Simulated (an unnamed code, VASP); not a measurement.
## Two plane-wave programs on ScTeAs3

```
CELL_PARAMETERS angstrom
0.00000 5.02932 5.02932
5.02932 0.00000 5.02932
5.02932 5.02932 0.00000
ATOMIC_POSITIONS crystal
Sc 0.50000 0.50000 0.50000
Sc 0.00000 0.00000 0.00000
Te 0.75000 0.75000 0.75000
Te 0.25000 0.25000 0.25000
As 0.76670 0.23330 0.23330
As 0.23330 0.23330 0.76670
As 0.23330 0.76670 0.76670
As 0.23330 0.76670 0.23330
As 0.76670 0.23330 0.76670
As 0.76670 0.76670 0.23330
```

Change from the starting cell: species swapped into the CsTlCl3 type (Fm-3m, No. 225).

Alike in both runs: task single point; functional PBE; k mesh 4 × 4 × 4; occupations gaussian, width 0.1 eV; no spin polarisation.

|  | VASP | unnamed code |
| --- | --- | --- |
| version | VASP 6.6.1 | unnamed code |
| potentials or method | VASP PAW PBE potentials, release 64 (Sc_sv, Te, As) | scalar-relativistic, plane waves, PAW |
| plane-wave cutoff (eV) | 520 | 420 |
| valence electrons in the cell | 64 | 144 |

VASP gave:

- gap on the k mesh at the Fermi level (eV): none
- pressure (GPa): 5.0
- rms of the force components (eV/Å): 1.025

Q: Estimate the unnamed code's values.

A: gap on the k mesh at the Fermi level (eV): none; pressure (GPa): 4.9; rms of the force components (eV/Å): 1.020.

Atom by atom the forces differ by 0.005 eV/Å (rms over components). A gap of «none» marks a metal or a gap that the smearing closes. VASP's potentials hold 64 valence electrons a cell and the unnamed code's 144, so a difference there can come from the potentials and not from the codes.

Neither program's run includes spin-orbit coupling.

Time and hardware:

|  | VASP | unnamed code |
| --- | --- | --- |
| wall time | not given | 20 s |
| run on | 1 core | 1 thread |
| processor | virtual AMD Turin | Intel Xeon at 2.5 GHz (Skylake/Cascade Lake) |
| launch command | `mpirun -np 1 vasp_std > vasp.out` | `dft run input.yaml --threads 1 --pin off --max-ram 2560MiB --backend cpu --events-out ev --progress --plain --runs-dir out` |

Each run was timed once on a host shared with other jobs, which can slow it. A time includes anything else that the run computed. The unnamed code was a development build. These times show the scale of the cost.
